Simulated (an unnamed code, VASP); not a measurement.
# Si in VASP and in the unnamed code

INCAR

```
SYSTEM = Si
PREC = Accurate ; ENCUT = 600
EDIFF = 1E-7 ; ISMEAR = 0
SIGMA = 0.02 ; LREAL = .False.
LASPH = .True. ; NELM = 60
ALGO = Normal ; ISIF = 3
LWAVE = .False. ; LCHARG = .False.
GGA = PE ; IBRION = 2
NSW = 65 ; EDIFFG = -0.01
```

KPOINTS

```
Automatic mesh
0
Gamma
  12 12 2
  0 0 0
```

File POSCAR:

```
Si
1.0
    3.8514552977      0.0000000000      0.0000000000
   -1.9257276489      3.3354581294      0.0000000000
    0.0000000000      0.0000000000     19.0946714585
Si
12
Direct
    0.0000000000      0.0000000000      0.0000000000
    0.0000000000      0.0000000000      0.1250000000
    0.3333333333      0.6666666667      0.1666666667
    0.3333333333      0.6666666667      0.2916666667
    0.6666666667      0.3333333333      0.3333333333
    0.6666666667      0.3333333333      0.4583333333
    0.0000000000      0.0000000000      0.5000000000
    0.0000000000      0.0000000000      0.6250000000
    0.6666666667      0.3333333333      0.6666666667
    0.6666666667      0.3333333333      0.7916666667
    0.3333333333      0.6666666667      0.8333333333
    0.3333333333      0.6666666667      0.9583333333
```

Input for the unnamed code:

```yaml
crystal:
  lattice:
    - [3.8514552977, 0.0, 0.0]
    - [-1.9257276489, 3.3354581294, 0.0]
    - [0.0, 0.0, 19.0946714585]
  atoms:
    - { symbol: Si, position: [0.0, 0.0, 0.0] }
    - { symbol: Si, position: [0.0, 0.0, 0.125] }
    - { symbol: Si, position: [0.3333333333, 0.6666666667, 0.1666666667] }
    - { symbol: Si, position: [0.3333333333, 0.6666666667, 0.2916666667] }
    - { symbol: Si, position: [0.6666666667, 0.3333333333, 0.3333333333] }
    - { symbol: Si, position: [0.6666666667, 0.3333333333, 0.4583333333] }
    - { symbol: Si, position: [0.0, 0.0, 0.5] }
    - { symbol: Si, position: [0.0, 0.0, 0.625] }
    - { symbol: Si, position: [0.6666666667, 0.3333333333, 0.6666666667] }
    - { symbol: Si, position: [0.6666666667, 0.3333333333, 0.7916666667] }
    - { symbol: Si, position: [0.3333333333, 0.6666666667, 0.8333333333] }
    - { symbol: Si, position: [0.3333333333, 0.6666666667, 0.9583333333] }
basis:
  ecutwfc: 420
kpoints:
  mp_grid: { grid: [12, 12, 2] }
hamiltonian:
  xc: pbe
scf:
  occupations: { method: gaussian, width: 0.02 }
output:
  forces: true
  stress: true
  eigenvalues: true
  populations: true
relax:
  adjacent_minimum: "off"
  f_tol: 0.01
  max_steps: 45
  cell: { stress_tol: 0.05 }
```

Alike in both runs: task relaxation of cell and atoms; functional PBE; k mesh 12 × 12 × 2; occupations gaussian, width 0.02 eV; no spin polarisation.

```csv
,VASP,unnamed code
version,VASP 6.6.1,unnamed code
potentials or method,"VASP PAW PBE potentials, release 64 (Si)","scalar-relativistic, plane waves, PAW"
plane-wave cutoff (eV),600,420
valence electrons in the cell,48,48
```

|  | VASP | unnamed code | unnamed code less VASP |
| --- | --- | --- | --- |
| gap on the k mesh at the Fermi level, each at its own relaxed structure (eV) | 0.61 | 0.60 | -0.002 |
| relaxed volume (Å³/atom) | 20.43 | 20.44 | +0.012 |
| relaxed length of the cell vector where the two differ most in proportion (Å) | 18.984 | 18.990 | +0.0062 |

How long it took:

|  | VASP | unnamed code |
| --- | --- | --- |
| wall time | not given | 79 s |
| run on | 1 core | 1 thread |
| processor | virtual AMD Turin | Intel Xeon Platinum 8488C (Sapphire Rapids) |
| launch command | `mpirun -np 1 vasp_std > vasp.out` | `dft run input.yaml --threads 1 --pin off --max-ram 2560MiB --backend cpu --events-out ev --progress --plain --runs-dir out` |

Each run was timed once on a shared host, so it is rough. The unnamed code's time covers its whole relaxation, of 5 steps. The unnamed code was a development build.
